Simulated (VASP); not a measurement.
# Tm3BF (P6/mmm) in VASP: further runs

The runs below take Tm3BF through relaxation of cell and atoms, single point, with PBE.

All numbers are computed with VASP 6.6.1; they aren't measurements. Logs are shortened: lines on timing, memory, paths and dates and some standing lists are left out, and cuts for length are marked.

### Step 1. The cell of the first run

The structure is hexagonal, space group P6/mmm (No. 191). The conventional cell has a = 6.065 Å, b = 6.065 Å, c = 3.381 Å, α = 90.00°, β = 90.00°, γ = 120.00°. Within 4.0 Å of Tm (site symmetry mmm) lie 6 Tm at 3.03 to 3.38 Å and 2 F at 3.03 Å and 4 B at 3.47 Å. B (site symmetry 6/mmm) has 2 F at 1.69 Å within 2.2 Å. F (site symmetry 6/mmm) has 2 B at 1.69 Å within 2.2 Å.

The cell was built from a structure type or drawn by symmetry, and may not be a known phase.

### Step 2. Relaxation of cell and atoms, PBE

File INCAR:

```
SYSTEM = Tm3BF
ALGO = Normal
EDIFF = 1E-7
EDIFFG = -0.01
ENCUT = 600
GGA = PE
GGA_COMPAT = .False.
IBRION = 2
ISIF = 3
ISMEAR = 0
LASPH = .True.
LCHARG = .False.
LMAXMIX = 6
LREAL = .False.
LWAVE = .False.
NELM = 200
NELMIN = 4
NSW = 100
PREC = Accurate
SIGMA = 0.1
```

File KPOINTS:

```
k-points
0
Gamma
  6 6 12
  0 0 0
```

File POSCAR:

```
Tm3BF
1.0
    6.0653457511      0.0000000000      0.0000000000
   -3.0326728756      5.2527435032      0.0000000000
    0.0000000000      0.0000000000      3.3806713898
Tm B F
3 1 1
Direct
    0.5000000000      0.0000000000      0.0000000000
    0.0000000000      0.5000000000      0.0000000000
    0.5000000000      0.5000000000      0.0000000000
    0.0000000000      0.0000000000      0.5000000000
    0.0000000000      0.0000000000      0.0000000000
```

Potentials or basis: VASP PAW PBE potentials, release 64 (Tm_3, B, F), 4f in core.

Run with:

```sh
$ cat potpaw_PBE.64/Tm_3/POTCAR potpaw_PBE.64/B/POTCAR potpaw_PBE.64/F/POTCAR > POTCAR
$ mpirun -np 1 vasp_std > vasp.out
```

OUTCAR:

```text
SYSTEM = Tm3BF
   EDIFF = 1E-7
   EDIFFG = -0.01
   ENCUT = 600
   GGA = PE
   IBRION = 2
   ISIF = 3
   ISMEAR = 0
   LASPH = .True.
   LREAL = .False.
   NELM = 200
   NELMIN = 4
   NSW = 100
   PREC = Accurate

 ion  position               nearest neighbor table
   1  0.500  0.000  0.000-   2 3.03   2 3.03   3 3.03   3 3.03
   2  0.000  0.500  0.000-   1 3.03   1 3.03   3 3.03   3 3.03
   3  0.500  0.500  0.000-   2 3.03   2 3.03   1 3.03   1 3.03
   4  0.000  0.000  0.500-   5 1.69   5 1.69
   5  0.000  0.000  0.000-   4 1.69   4 1.69

  LATTYP: Found a hexagonal cell.
 ALAT       =     6.0653457511
 C/A-ratio  =     0.5573748849

  Lattice vectors:

 A1 = (   6.0653457511,   0.0000000000,   0.0000000000)
 A2 = (  -3.0326728756,   5.2527435032,   0.0000000000)
 A3 = (   0.0000000000,   0.0000000000,   3.3806713898)

Analysis of symmetry for initial positions (statically):
=====================================================================
 Subroutine PRICEL returns:
 Original cell was already a primitive cell.

 Routine SETGRP: Setting up the symmetry group for a
 hexagonal supercell.

 Subroutine GETGRP returns: Found 24 space group operations
 (whereof 24 operations were pure point group operations)
 out of a pool of 24 trial point group operations.

The static configuration has the point symmetry D_6h.

Analysis of symmetry for dynamics (positions and initial velocities):
=====================================================================
 Subroutine PRICEL returns:
 Original cell was already a primitive cell.

 Routine SETGRP: Setting up the symmetry group for a
 hexagonal supercell.

 Subroutine GETGRP returns: Found 24 space group operations
 (whereof 24 operations were pure point group operations)
 out of a pool of 24 trial point group operations.

The dynamic configuration has the point symmetry D_6h.

 Subroutine INISYM returns: Found 24 space group operations
 (whereof 24 operations are pure point group operations),
 and found     1 'primitive' translations

----------------------------------------------------------------------------------------

                                     Primitive cell

  volume of cell :     107.7072

  direct lattice vectors                    reciprocal lattice vectors
     6.065345751  0.000000000  0.000000000     0.164871063  0.095188352  0.000000000
    -3.032672876  5.252743503  0.000000000     0.000000000  0.190376705  0.000000000
     0.000000000  0.000000000  3.380671390     0.000000000  0.000000000  0.295799232

  length of vectors
     6.065345751  6.065345751  3.380671390     0.190376705  0.190376705  0.295799232

  position of ions in fractional coordinates (direct lattice)
     0.500000000  0.000000000  0.000000000
     1.000000000  0.500000000  0.000000000
     0.500000000  0.500000000  0.000000000
     0.000000000  0.000000000  0.500000000
     0.000000000  0.000000000  0.000000000

  ion indices of the primitive-cell ions
   primitive index   ion index
                 1           1
                 2           2
                 3           3
                 4           4
                 5           5

----------------------------------------------------------------------------------------

 KPOINTS: k-points

Automatic generation of k-mesh.
 Grid dimensions read from file:
 generate k-points for:    6    6   12

 Generating k-lattice:

  Cartesian coordinates                     Fractional coordinates (reciprocal lattice)
     0.027478510  0.015864725  0.000000000     0.166666667 -0.000000000  0.000000000
     0.000000000  0.031729451  0.000000000     0.000000000  0.166666667  0.000000000
     0.000000000  0.000000000  0.024649936     0.000000000  0.000000000  0.083333333

  Length of vectors
     0.031729451  0.031729451  0.024649936

  Shift w.r.t. Gamma in fractional coordinates (k-lattice)
     0.000000000  0.000000000  0.000000000

 Subroutine IBZKPT returns following result:
 ===========================================

 Found     49 irreducible k-points:

 Following reciprocal coordinates:
            Coordinates               Weight
  0.000000  0.000000  0.000000      1.000000
  0.166667  0.000000  0.000000      6.000000
  0.333333  0.000000  0.000000      6.000000
  0.500000  0.000000  0.000000      3.000000
  0.166667  0.166667  0.000000      6.000000
  0.333333  0.166667  0.000000     12.000000
[... 16 lines left out ...]
  0.166667  0.000000  0.250000     12.000000
  0.333333  0.000000  0.250000     12.000000
 [... further k-points ...]
   k-points           NKPTS =     49   k-points in BZ     NKDIM =     49   number of bands    NBANDS=     22
   number of dos      NEDOS =    301   number of ions     NIONS =      5
   total plane-waves  NPLWV =  64512
   dimension x,y,z NGX =    48 NGY =   48 NGZ =   28
   dimension x,y,z NGXF=    96 NGYF=   96 NGZF=   56
   ions per type =               3   1   1
   NGX,Y,Z   is equivalent  to a cutoff of  13.16, 13.16, 13.77 a.u.
   NGXF,Y,Z  is equivalent  to a cutoff of  26.31, 26.31, 27.54 a.u.
 SYSTEM =  Tm3BF
   PREC   = accura    normal or accurate (medium, high low for compatibility)
   ISTART =      0    job   : 0-new  1-cont  2-samecut
   ICHARG =      2    charge: 1-file 2-atom 10-const
   ISPIN  =      1    spin polarized calculation?
   LNONCOLLINEAR =      F non collinear calculations
   LSORBIT =      F    spin-orbit coupling
   LASPH  =      T    aspherical Exc in radial PAW
   ENCUT  =  600.0 eV  44.10 Ry    6.64 a.u.  12.11 12.11  6.75*2*pi/ulx,y,z
   NELM   =    200;   NELMIN=  4; NELMDL= -5     # of ELM steps
   EDIFF  = 0.1E-06   stopping-criterion for ELM
   LREAL  =      F    real-space projection
   EDIFFG = -.1E-01   stopping-criterion for IOM
   NSW    =    100    number of steps for IOM
   IBRION =      2    ionic relax: 0-MD 1-quasi-New 2-CG
   NFREE  =      1    steps in history (QN), initial steepest desc. (CG)
   ISIF   =      3    stress and relaxation
   ISYM   =      2    0-nonsym 1-usesym 2-fastsym
   POTIM  = 0.5000    time-step for ionic-motion
   TEBEG  =    0.0;   TEEND  =   0.0 temperature during run
   PSTRESS=    0.0 pullay stress
   NELECT =      37.0000    total number of electrons
   NUPDOWN=      -1.0000    fix difference up-down
   EMIN   =  10.00;   EMAX   =-10.00  energy-range for DOS
   EFERMI =   0.00;   METHOD = LEGACY
   ISMEAR =     0;   SIGMA  =   0.10  broadening in eV -4-tet -1-fermi 0-gaus
   EFERMI_NEDOS =   21; number of points for ismear=-14 and -15
   IALGO  =     38    algorithm
   IMIX   =      4    mixing-type and parameters
     AMIX     =   0.40;   BMIX     =  1.00
     AMIX_MAG =   1.60;   BMIX_MAG =  1.00
  volume/ion in A,a.u.               =      21.54       145.37
  Fermi-wavevector in a.u.,A,eV,Ry     =   1.146552  2.166669 17.885973  1.314582
  Thomas-Fermi vector in A             =   2.283236
   LORBIT       =      0    0 simple, 1 ext, 2 COOP (PROOUT), +10 PAW based schemes
   GGA     = PE    functional components
   LHFCALC =     F    Hartree Fock is set to
   AEXX    =    0.0000 exact exchange contribution
   IVDW    =     0    specifies the selected vdW correction
   LEPSILON=     F    determine dielectric tensor
   LRPA    =     F    only Hartree local field effects (RPA)
 conjugate gradient relaxation of ions
 non-spin polarized calculation
 Gauss-broadening in eV      SIGMA  =   0.10
  energy-cutoff  :      600.00
  volume of cell :      107.71
 maximum number of plane-waves:      3626
   NGX = 25   NGY = 25   NGZ = 13

--------------------------------------- Ionic step        1  -------------------------------------------

 number of electron      36.9999996 magnetization

 Free energy of the ion-electron system (eV)
  ---------------------------------------------------
  ext. energy  EPLUGINS =         0.00000000
  ---------------------------------------------------
  free energy    TOTEN  =       -19.55558321 eV

  energy without entropy =      -19.53865644  energy(sigma->0) =      -19.54711983

 E-fermi :   3.3915     XC(G=0): -10.0121

 val. band max:        3.3817822112   @ k =   0.1667   0.0000   0.5000
 cond. band min:       3.3945591779   @ k =   0.3333   0.3333   0.4167
 fundamental gap:      0.0127769666
 Fermi energy:         3.3915247631

 k-point     1 :       0.0000    0.0000    0.0000
  band No.  band energies     occupation
      1     -23.4408      2.00000
      2     -23.0282      2.00000
      3     -22.7821      2.00000
      4     -22.7821      2.00000
      5     -22.1397      2.00000
      6     -22.1238      2.00000
[... 14 lines left out ...]
     21       3.9070      0.00000
     22       3.9070      0.00000
[... 636 lines left out ...]
 POSITION                                       TOTAL-FORCE (eV/Angst)
 -----------------------------------------------------------------------------------
      3.04047     -0.00000     -0.00000         0.000000      0.000000      0.000000
     -1.52023      2.63312     -0.00000         0.000000     -0.000000      0.000000
      1.52023      2.63312     -0.00000        -0.000000      0.000000      0.000000
      0.00000      0.00000      1.69756         0.000000     -0.000000      0.000000
      0.00000     -0.00000     -0.00000         0.000000     -0.000000      0.000000
 -----------------------------------------------------------------------------------
    total drift:                               -0.000000      0.000000      0.000000

  FREE ENERGIE OF THE ION-ELECTRON SYSTEM (eV)
  ---------------------------------------------------
  free  energy   TOTEN  =       -19.5574187569 eV

  energy  without entropy=      -19.5406304975  energy(sigma->0) =      -19.54902463

--------------------------------------- Ionic step        3  -------------------------------------------

 number of electron      36.9999995 magnetization

 Free energy of the ion-electron system (eV)
  ---------------------------------------------------
  ext. energy  EPLUGINS =         0.00000000
  ---------------------------------------------------
  free energy    TOTEN  =       -19.55745096 eV

  energy without entropy =      -19.54068663  energy(sigma->0) =      -19.54906879

 E-fermi :   3.3258     XC(G=0):  -9.9659

 val. band max:        3.3225498104   @ k =   0.3333   0.0000   0.1667
 cond. band min:       3.3559819379   @ k =   0.0000   0.0000   0.4167
 fundamental gap:      0.0334321275
 Fermi energy:         3.3258403354

 k-point     1 :       0.0000    0.0000    0.0000
  band No.  band energies     occupation
      1     -23.4093      2.00000
      2     -23.0893      2.00000
      3     -22.8575      2.00000
      4     -22.8575      2.00000
      5     -22.2333      2.00000
      6     -22.2156      2.00000
[... 14 lines left out ...]
     21       3.8512      0.00000
     22       3.8512      0.00000
[... 597 lines left out ...]
 POSITION                                       TOTAL-FORCE (eV/Angst)
 -----------------------------------------------------------------------------------
      3.04165     -0.00000     -0.00000        -0.000000      0.000000      0.000000
     -1.52083      2.63415     -0.00000        -0.000000     -0.000000      0.000000
      1.52083      2.63415      3.39731         0.000000      0.000000      0.000000
      0.00000      0.00000      1.69866        -0.000000     -0.000000      0.000000
      0.00000     -0.00000     -0.00000        -0.000000     -0.000000      0.000000
 -----------------------------------------------------------------------------------
    total drift:                               -0.000000      0.000000      0.000000

  FREE ENERGIE OF THE ION-ELECTRON SYSTEM (eV)
  ---------------------------------------------------
  free  energy   TOTEN  =       -19.5574509639 eV

  energy  without entropy=      -19.5406866259  energy(sigma->0) =      -19.54906879

 reached required accuracy - stopping structural energy minimisation
```

Run time: 4.9 min. Hardware: 1 thread of Intel Xeon Platinum 8488C (Sapphire Rapids), shared host; peak memory 0.33 GiB.

Results:

```
Free energy                           : -19.5575 eV
Relaxed volume                        : 21.78 Å³/atom
Relaxed cell                          : a = 6.083 Å, b = 6.083 Å, c = 3.397 Å, α = 90.00°, β = 90.00°, γ = 120.00°
Space group after relaxing (to 0.1 Å) : P6/mmm (No. 191)
Energy gained by relaxing             : 0.4 meV/atom
Ionic steps                           : 3
Pressure after relaxing               : 0.0 GPa
Band gap on the k mesh                : zero (an odd number of electrons rules out a gap without spin polarisation)
```

Stress tensor (GPa, compression positive):
```
 0.04  0.00  0.00
 0.00  0.04  0.00
 0.00  0.00 -0.05
```

Step by step:
```csv
step,energy change (eV),largest force (eV/Å),pressure (GPa),volume (Å³)
1,0.0000,0.0000,0.48,107.71
2,-0.0018,0.0000,0.07,108.72
3,-0.0019,0.0000,0.01,108.88
```

Final structure:
```xyz
5
Lattice="6.0833 0.0000 0.0000 -3.0417 5.2683 0.0000 0.0000 0.0000 3.3973" Properties=species:S:1:pos:R:3 pbc="T T T"
Tm    3.0417    0.0000    0.0000
Tm   -1.5208    2.6341    0.0000
Tm    1.5208    2.6341    3.3973
B     0.0000    0.0000    1.6987
F     0.0000    0.0000    0.0000
```

Caveat: spin-orbit coupling is left out, which moves the levels of the heavy elements; the 4f electrons are frozen in the core, so they carry no moment and show no levels; an odd number of electrons without spin polarisation forces a metal; a magnetic or distorted state may lie lower; the run has no spin polarisation.

### Step 3. Single point, PBE

File INCAR:

```
SYSTEM = Tm3BF
PREC     = Accurate       ! precision mode
ENCUT    = 600            ! plane-wave cutoff, eV
EDIFF    = 1E-6           ! SCF threshold, eV
ISMEAR   = 0              ! smearing method
SIGMA    = 0.1            ! smearing width, eV
LREAL    = .False.        ! projectors in reciprocal space
LASPH    = .True.         ! aspherical terms in the spheres
NELM     = 200            ! most SCF steps
ALGO     = Normal         ! electronic algorithm
ISIF     = 2              ! what is computed and relaxed
LWAVE    = .False.        ! write WAVECAR
LCHARG   = .True.         ! write CHGCAR
GGA      = PE             ! functional
LELF     = .True.         ! ELF
LVHAR    = .True.       
NBANDS   = 26             ! bands
GGA_COMPAT= .False.      
LMAXMIX  = 6              ! l up to which the mixer works
```

File KPOINTS:

```
regular mesh
0
Gamma
  3 3 6
  0 0 0
```

POSCAR is that of step 2.

Potentials or basis: VASP PAW PBE potentials, release 64 (Tm_3, B, F), 4f in core.

Run with:

```sh
$ cat potpaw_PBE.64/Tm_3/POTCAR potpaw_PBE.64/B/POTCAR potpaw_PBE.64/F/POTCAR > POTCAR
$ mpirun -np 1 vasp_std > vasp.out
```

OUTCAR:

```text
SYSTEM = Tm3BF
   PREC = Accurate
   ENCUT = 600
   EDIFF = 1E-6
   ISMEAR = 0
   LREAL = .False.
   LASPH = .True.
   NELM = 200
   ISIF = 2
   GGA = PE

 ion  position               nearest neighbor table
   1  0.500  0.000  0.000-   2 3.03   2 3.03   3 3.03   3 3.03
   2  0.000  0.500  0.000-   1 3.03   1 3.03   3 3.03   3 3.03
   3  0.500  0.500  0.000-   2 3.03   2 3.03   1 3.03   1 3.03
   4  0.000  0.000  0.500-   5 1.69   5 1.69
   5  0.000  0.000  0.000-   4 1.69   4 1.69

[... 536 lines left out ...]
  --------------------------------------------------------------------------------------
  -------------------------------------------------------------------------------------
  Total        0.3706867      0.3706867      0.1112308     -0.0000000      0.0000000      0.0000000
  in kB        5.5140777      5.5140777      1.6545914     -0.0000000      0.0000000      0.0000000
  external PRESSURE =       4.2275823 kB  Pullay stress =       0.0000000 kB

 VOLUME and BASIS-vectors are now :
 -----------------------------------------------------------------------------
  energy-cutoff  :      600.00
  volume of cell :      107.71
      direct lattice vectors                 reciprocal lattice vectors
     6.065345751  0.000000000  0.000000000     0.164871063  0.095188352  0.000000000
    -3.032672876  5.252743503  0.000000000     0.000000000  0.190376705  0.000000000
     0.000000000  0.000000000  3.380671390     0.000000000  0.000000000  0.295799232

 POSITION                                       TOTAL-FORCE (eV/Angst)
 -----------------------------------------------------------------------------------
      3.03267      0.00000      0.00000         0.000000      0.000000      0.000000
     -1.51634      2.62637      0.00000         0.000000      0.000000      0.000000
      1.51634      2.62637      0.00000        -0.000000      0.000000      0.000000
      0.00000      0.00000      1.69034         0.000000      0.000000      0.000000
      0.00000      0.00000      0.00000         0.000000      0.000000      0.000000
 -----------------------------------------------------------------------------------
    total drift:                               -0.000000      0.000000      0.000000

  FREE ENERGIE OF THE ION-ELECTRON SYSTEM (eV)
  ---------------------------------------------------
  free  energy   TOTEN  =       -19.5138924417 eV

  energy  without entropy=      -19.4854859783  energy(sigma->0) =      -19.49968921
```

Wall time 33 s (1 thread of Intel Xeon Platinum 8488C (Sapphire Rapids), shared host); peak memory 0.26 GiB.

What came out:

- Free energy: -19.5139 eV
- Pressure: 0.4 GPa
- Band gap on the k mesh: zero (an odd number of electrons rules out a gap without spin polarisation)

Levels at points of the mesh, in eV from the Fermi level:
| k point | band 14 | band 15 | band 16 | band 17 | band 18 | band 19 | band 20 | band 21 | band 22 | band 23 |
| --- | --- | --- | --- | --- | --- | --- | --- | --- | --- | --- |
| (0.00, 0.00, 0.00) | -5.89 | -3.24 | -1.61 | -1.61 | -0.59 | 0.40 | 0.40 | 0.50 | 0.50 | 1.08 |
| (0.00, 0.00, 0.50) | -2.79 | -2.19 | -2.17 | -2.17 | -1.26 | -0.35 | -0.35 | -0.22 | 2.20 | 3.07 |

Caveat: the k points lie up to 0.40 Å⁻¹ apart, too coarse for converged energies and pressures of a metal; spin-orbit coupling is left out, which moves the levels of the heavy elements; the 4f electrons are frozen in the core, so they carry no moment and show no levels; an odd number of electrons without spin polarisation forces a metal; a magnetic or distorted state may lie lower; the run has no spin polarisation. With open d or f shells a metallic result of PBE can be an artefact of self-interaction; +U or a hybrid may open a gap.
